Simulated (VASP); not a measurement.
# Ti12Si in VASP: notebook

Runs on Ti12Si. Level: PBE+D3(BJ). Tasks: single point.

Program: VASP 6.6.1. These are calculated values, not measurements. Logs are shortened: lines on timing, memory, paths and dates and some standing lists are left out, and cuts for length are marked.

### 1 The cell of the first run

The cell holds a slab with vacuum, 13 atoms: a = 5.710 Å, b = 5.710 Å, c = 21.593 Å, α = 90.00°, β = 90.00°, γ = 120.00°.

### 2 Single point, PBE+D3(BJ)

Input file INCAR:

```
PREC = Accurate
ENCUT = 520
EDIFF = 1E-6
ISMEAR = 0
SIGMA = 0.1
LREAL = False
LASPH = True
NELM = 60
ALGO = Normal
ISIF = 2
LWAVE = False
LCHARG = False
LDIPOL = True
IDIPOL = 3
DIPOL = 0.5 0.5 0.308
GGA = PE
IVDW = 12
NBANDS = 86
```

Input file KPOINTS:

```
Automatic mesh
0
Gamma
  6 6 1
```

Input file POSCAR:

```
Ti12Si
1.0
    5.7099611434      0.0000000000      0.0000000000
   -2.8549805717      4.9449714048      0.0000000000
    0.0000000000      0.0000000000     21.5932633302
Ti Si
12 1
Direct
    0.3333333333      0.1666666667      0.1852429593
    0.3333333333      0.6666666667      0.1852429593
    0.8333333333      0.1666666667      0.1852429593
    0.8333333333      0.6666666667      0.1852429593
    0.1666666667      0.3333333333      0.2894365806
    0.1666666667      0.8333333333      0.2894365806
    0.6666666667      0.3333333333      0.2894365806
    0.6666666667      0.8333333333      0.2894365806
    0.0000000000      0.0000000000      0.3933293083
    0.0000000000      0.5000000000      0.3933293083
    0.5000000000      0.0000000000      0.3933293083
    0.5000000000      0.5000000000      0.3933293083
    0.0000000000      0.0000000000      0.5368926018
```

Potentials or basis: VASP PAW PBE potentials, release 64 (Ti_sv, Si).

On the command line:

```bash
> cat potpaw_PBE.64/Ti_sv/POTCAR potpaw_PBE.64/Si/POTCAR > POTCAR
> mpirun -np 1 vasp_std > vasp.out
```

OUTCAR:

```text
PREC = Accurate
   ENCUT = 520
   EDIFF = 1E-6
   ISMEAR = 0
   LREAL = False
   LASPH = True
   NELM = 60
   ISIF = 2
   GGA = PE
   IVDW = 12
 IVDW          = 12

 ion  position               nearest neighbor table
   1  0.333  0.167  0.185-   5 2.79   6 2.79   7 2.79   4 2.85   2 2.85   2 2.85   4 2.85   3 2.85
                             3 2.85
   2  0.333  0.667  0.185-   6 2.79   5 2.79   8 2.79   3 2.85   1 2.85   1 2.85   3 2.85   4 2.85
                             4 2.85
   3  0.833  0.167  0.185-   7 2.79   8 2.79   5 2.79   4 2.85   2 2.85   4 2.85   2 2.85   1 2.85
                             1 2.85
   4  0.833  0.667  0.185-   8 2.79   7 2.79   6 2.79   3 2.85   1 2.85   3 2.85   1 2.85   2 2.85
                             2 2.85
   5  0.167  0.333  0.289-   9 2.78  12 2.78  10 2.78   1 2.79   2 2.79   3 2.79   8 2.85   6 2.85
                             6 2.85   8 2.85   7 2.85   7 2.85
   6  0.167  0.833  0.289-  10 2.78  11 2.78   9 2.78   2 2.79   1 2.79   4 2.79   7 2.85   5 2.85
                             5 2.85   7 2.85   8 2.85   8 2.85
   7  0.667  0.333  0.289-  11 2.78  10 2.78  12 2.78   3 2.79   4 2.79   1 2.79   8 2.85   6 2.85
                             8 2.85   6 2.85   5 2.85   5 2.85
   8  0.667  0.833  0.289-  12 2.78   9 2.78  11 2.78   4 2.79   3 2.79   2 2.79   7 2.85   5 2.85
                             7 2.85   5 2.85   6 2.85   6 2.85
   9  0.000  0.000  0.393-   5 2.78   8 2.78   6 2.78  10 2.85  12 2.85  10 2.85  12 2.85  11 2.85
                            11 2.85
  10  0.000  0.500  0.393-   6 2.78   7 2.78   5 2.78   9 2.85  11 2.85   9 2.85  11 2.85  12 2.85
                            12 2.85
  11  0.500  0.000  0.393-   7 2.78   6 2.78   8 2.78  10 2.85  12 2.85  12 2.85  10 2.85   9 2.85
                             9 2.85
  12  0.500  0.500  0.393-   8 2.78   5 2.78   7 2.78   9 2.85  11 2.85  11 2.85   9 2.85  10 2.85
                            10 2.85
  13  0.000  0.000  0.537-

  LATTYP: Found a hexagonal cell.
 ALAT       =     5.7099611434
 C/A-ratio  =     3.7816830602

  Lattice vectors:

 A1 = (   5.7099611434,   0.0000000000,   0.0000000000)
 A2 = (  -2.8549805717,   4.9449714048,   0.0000000000)
 A3 = (   0.0000000000,   0.0000000000,  21.5932633302)

Analysis of symmetry for initial positions (statically):
=====================================================================
 Subroutine PRICEL returns:
 Original cell was already a primitive cell.

 Routine SETGRP: Setting up the symmetry group for a
 hexagonal supercell.

 Subroutine GETGRP returns: Found  6 space group operations
 (whereof  6 operations were pure point group operations)
 out of a pool of 24 trial point group operations.

The static configuration has the point symmetry C_3v.

Analysis of symmetry for dynamics (positions and initial velocities):
=====================================================================
 Subroutine PRICEL returns:
 Original cell was already a primitive cell.

 Routine SETGRP: Setting up the symmetry group for a
 hexagonal supercell.

 Subroutine GETGRP returns: Found  6 space group operations
 (whereof  6 operations were pure point group operations)
 out of a pool of 24 trial point group operations.

The dynamic configuration has the point symmetry C_3v.

 Subroutine INISYM returns: Found  6 space group operations
 (whereof  6 operations are pure point group operations),
 and found     1 'primitive' translations

----------------------------------------------------------------------------------------

                                     Primitive cell

  volume of cell :     609.6986

  direct lattice vectors                    reciprocal lattice vectors
     5.709961143  0.000000000  0.000000000     0.175132540  0.101112819  0.000000000
    -2.854980572  4.944971405  0.000000000     0.000000000  0.202225639  0.000000000
     0.000000000  0.000000000 21.593263330     0.000000000  0.000000000  0.046310740

  length of vectors
     5.709961143  5.709961143 21.593263330     0.202225639  0.202225639  0.046310740

  position of ions in fractional coordinates (direct lattice)
     0.333333333  0.166666667  0.185242959
     0.333333333  0.666666667  0.185242959
     0.833333333  0.166666667  0.185242959
     0.833333333  0.666666667  0.185242959
     0.166666667  0.333333333  0.289436581
     0.166666667  0.833333333  0.289436581
     0.666666667  0.333333333  0.289436581
     0.666666667  0.833333333  0.289436581
     0.000000000  0.000000000  0.393329308
     0.000000000  0.500000000  0.393329308
     0.500000000  0.000000000  0.393329308
     0.500000000  0.500000000  0.393329308
     0.000000000  0.000000000  0.536892602

  ion indices of the primitive-cell ions
   primitive index   ion index
                 1           1
                 2           2
                 3           3
                 4           4
                 5           5
                 6           6
                 7           7
                 8           8
                 9           9
                10          10
                11          11
                12          12
                13          13

----------------------------------------------------------------------------------------

 KPOINTS: Automatic mesh

Automatic generation of k-mesh.
 Grid dimensions read from file:
 generate k-points for:    6    6    1

 Generating k-lattice:

  Cartesian coordinates                     Fractional coordinates (reciprocal lattice)
     0.029188757  0.016852137  0.000000000     0.166666667 -0.000000000  0.000000000
     0.000000000  0.033704273  0.000000000     0.000000000  0.166666667  0.000000000
     0.000000000  0.000000000  0.046310740     0.000000000  0.000000000  1.000000000

  Length of vectors
     0.033704273  0.033704273  0.046310740

  Shift w.r.t. Gamma in fractional coordinates (k-lattice)
     0.000000000  0.000000000  0.000000000

 Subroutine IBZKPT returns following result:
 ===========================================

 Found      7 irreducible k-points:

 Following reciprocal coordinates:
            Coordinates               Weight
  0.000000  0.000000  0.000000      1.000000
  0.166667 -0.000000  0.000000      6.000000
  0.333333  0.000000  0.000000      6.000000
  0.500000  0.000000  0.000000      3.000000
  0.166667  0.166667  0.000000      6.000000
  0.333333  0.166667  0.000000     12.000000
  0.333333  0.333333  0.000000      2.000000
   k-points           NKPTS =      7   k-points in BZ     NKDIM =      7   number of bands    NBANDS=     86
   number of dos      NEDOS =    301   number of ions     NIONS =     13
   total plane-waves  NPLWV = 285768
   dimension x,y,z NGX =    42 NGY =   42 NGZ =  162
   dimension x,y,z NGXF=    84 NGYF=   84 NGZF=  324
   ions per type =              12   1
   NGX,Y,Z   is equivalent  to a cutoff of  12.23, 12.23, 12.47 a.u.
   NGXF,Y,Z  is equivalent  to a cutoff of  24.46, 24.46, 24.94 a.u.
 SYSTEM =  unknown system
   PREC   = accura    normal or accurate (medium, high low for compatibility)
   ISTART =      0    job   : 0-new  1-cont  2-samecut
   ICHARG =      2    charge: 1-file 2-atom 10-const
   ISPIN  =      1    spin polarized calculation?
   LNONCOLLINEAR =      F non collinear calculations
   LSORBIT =      F    spin-orbit coupling
   LASPH  =      T    aspherical Exc in radial PAW
   ENCUT  =  520.0 eV  38.22 Ry    6.18 a.u.  10.62 10.62 40.15*2*pi/ulx,y,z
   NELM   =     60;   NELMIN=  2; NELMDL= -5     # of ELM steps
   EDIFF  = 0.1E-05   stopping-criterion for ELM
   LREAL  =      F    real-space projection
   EDIFFG = 0.1E-04   stopping-criterion for IOM
   NSW    =      0    number of steps for IOM
   IBRION =     -1    ionic relax: 0-MD 1-quasi-New 2-CG
   NFREE  =      0    steps in history (QN), initial steepest desc. (CG)
   ISIF   =      2    stress and relaxation
   ISYM   =      2    0-nonsym 1-usesym 2-fastsym
   POTIM  = 0.5000    time-step for ionic-motion
   TEBEG  =    0.0;   TEEND  =   0.0 temperature during run
   PSTRESS=    0.0 pullay stress
   NELECT =     148.0000    total number of electrons
   NUPDOWN=      -1.0000    fix difference up-down
   EMIN   =  10.00;   EMAX   =-10.00  energy-range for DOS
   EFERMI =   0.00;   METHOD = LEGACY
   ISMEAR =     0;   SIGMA  =   0.10  broadening in eV -4-tet -1-fermi 0-gaus
   EFERMI_NEDOS =   21; number of points for ismear=-14 and -15
   IALGO  =     38    algorithm
   IMIX   =      4    mixing-type and parameters
     AMIX     =   0.40;   BMIX     =  1.00
     AMIX_MAG =   1.60;   BMIX_MAG =  1.00
  volume/ion in A,a.u.               =      46.90       316.50
  Fermi-wavevector in a.u.,A,eV,Ry     =   1.021230  1.929845 14.189668  1.042911
  Thomas-Fermi vector in A             =   2.154843
   LORBIT       =      0    0 simple, 1 ext, 2 COOP (PROOUT), +10 PAW based schemes
   GGA     = PE    functional components
   LHFCALC =     F    Hartree Fock is set to
   AEXX    =    0.0000 exact exchange contribution
   IVDW    =    12    specifies the selected vdW correction
   LEPSILON=     F    determine dielectric tensor
   LRPA    =     F    only Hartree local field effects (RPA)
 non-spin polarized calculation
 Gauss-broadening in eV      SIGMA  =   0.10
  energy-cutoff  :      520.00
  volume of cell :      609.70
 maximum number of plane-waves:     16485
   NGX = 21   NGY = 21   NGZ = 81

 dipolmoment           0.000000      0.000000      0.021160 electrons x Angstroem

 number of electron     147.9999947 magnetization

 dipolmoment           0.000000      0.000000     -0.023148 electrons x Angstroem

 Free energy of the ion-electron system (eV)
  ---------------------------------------------------
  ext. energy  EPLUGINS =         0.00000000
  ---------------------------------------------------
  free energy    TOTEN  =       -90.04103608 eV

  energy without entropy =      -89.91680587  energy(sigma->0) =      -89.97892098

 E-fermi :   0.2764     XC(G=0):  -5.2891

 val. band max:        0.2741421457   @ k =   0.5000   0.0000   0.0000
 cond. band min:       0.2836003404   @ k =   0.3333   0.1667   0.0000
 fundamental gap:      0.0094581947
 Fermi energy:         0.2764392726

 k-point     1 :       0.0000    0.0000    0.0000
  band No.  band energies     occupation
      1     -56.5723      2.00000
      2     -56.4972      2.00000
      3     -56.4807      2.00000
      4     -56.4807      2.00000
      5     -56.3933      2.00000
      6     -56.3871      2.00000
[... 78 lines left out ...]
     85       1.2308      0.00000
     86       1.2525      0.00000

 k-point     2 :       0.1667   -0.0000    0.0000
  band No.  band energies     occupation
      1     -56.5660      2.00000
      2     -56.4902      2.00000
      3     -56.4856      2.00000
      4     -56.4807      2.00000
      5     -56.3978      2.00000
      6     -56.3900      2.00000
[... 434 lines left out ...]
     85       0.9497      0.00000
     86       1.0810      0.00000

 k-point     7 :       0.3333    0.3333    0.0000
  band No.  band energies     occupation
      1     -56.5211      2.00000
      2     -56.5210      2.00000
      3     -56.4859      2.00000
      4     -56.4347      2.00000
      5     -56.4284      2.00000
      6     -56.4279      2.00000
[... 78 lines left out ...]
     85       0.8557      0.00000
     86       0.9410      0.00000

------------------------ aborting loop because EDIFF is reached ----------------------------------------

 vacuum level on the upper side and lower side of the slab       (xc-potential included)        -0.323        -0.166

 Edisp (eV)   -5.54086

 E8    (eV) :    -2.7230

  FORCE on cell =-STRESS in cart. coord.  units (eV):
  Direction    XX          YY          ZZ          XY          YZ          ZX
  --------------------------------------------------------------------------------------
  -------------------------------------------------------------------------------------
  Total      -2.91719    -2.91719    -7.23692    -0.00000     0.00000     0.00000
  in kB      -7.66584    -7.66584   -19.01732    -0.00000     0.00000     0.00000
  external pressure =      -11.45 kB  Pullay stress =        0.00 kB

 VOLUME and BASIS-vectors are now :
 -----------------------------------------------------------------------------
  energy-cutoff  :      520.00
  volume of cell :      609.70
      direct lattice vectors                 reciprocal lattice vectors
     5.709961143  0.000000000  0.000000000     0.175132540  0.101112819  0.000000000
    -2.854980572  4.944971405  0.000000000     0.000000000  0.202225639  0.000000000
     0.000000000  0.000000000 21.593263330     0.000000000  0.000000000  0.046310740

 POSITION                                       TOTAL-FORCE (eV/Angst)
 -----------------------------------------------------------------------------------
      1.42749      0.82416      4.00000        -0.010513     -0.006069      0.066234
     -0.00000      3.29665      4.00000         0.000000     -0.000000      0.093168
      4.28247      0.82416      4.00000         0.010513     -0.006069      0.066234
      2.85498      3.29665      4.00000         0.000000      0.012139      0.066234
      0.00000      1.64832      6.24988        -0.000000      0.078919     -0.251687
     -1.42749      4.12081      6.24988         0.068346     -0.039459     -0.251687
      2.85498      1.64832      6.24988        -0.000000     -0.000000     -0.198699
      1.42749      4.12081      6.24988        -0.068346     -0.039459     -0.251687
      0.00000      0.00000      8.49326        -0.000000     -0.000000      1.030358
     -1.42749      2.47249      8.49326         0.080061      0.046223      0.730909
      2.85498      0.00000      8.49326         0.000000     -0.092446      0.730909
      1.42749      2.47249      8.49326        -0.080061      0.046223      0.730909
      0.00000      0.00000     11.59326        -0.000000     -0.000000     -2.561193
 -----------------------------------------------------------------------------------
    total drift:                                0.000000     -0.000000     -0.001081

  FREE ENERGIE OF THE ION-ELECTRON SYSTEM (eV)
  ---------------------------------------------------
  free  energy   TOTEN  =       -95.5818948198 eV

  energy  without entropy=      -95.4576646102  energy(sigma->0) =      -95.51977972

 vacuum level on the upper side and lower side of the slab         4.541         4.709
```

Run time: 17 min. Hardware: 1 thread of AMD EPYC 9R45 (Zen 5), shared host; peak memory 0.68 GiB.

What came out:

* Free energy: -95.5819 eV
* Largest force: 2.561 eV/Å
* Band gap on the k mesh: zero (bands 74 and 75 overlap by 0.72 eV)
* Dispersion energy per atom: -0.426 eV

Forces in eV/Å, atoms in the order of the input:
```
Ti  -0.011 -0.006  0.066
Ti   0.000  0.000  0.093
Ti   0.011 -0.006  0.066
Ti   0.000  0.012  0.066
Ti   0.000  0.079 -0.252
Ti   0.068 -0.039 -0.252
Ti   0.000  0.000 -0.199
Ti  -0.068 -0.039 -0.252
Ti   0.000  0.000  1.030
Ti   0.080  0.046  0.731
Ti   0.000 -0.092  0.731
Ti  -0.080  0.046  0.731
Si   0.000  0.000 -2.561
```

(Continued in part 2 of 2.)

The gap in the log of VASP goes by the Fermi energy; the results here count the filled bands.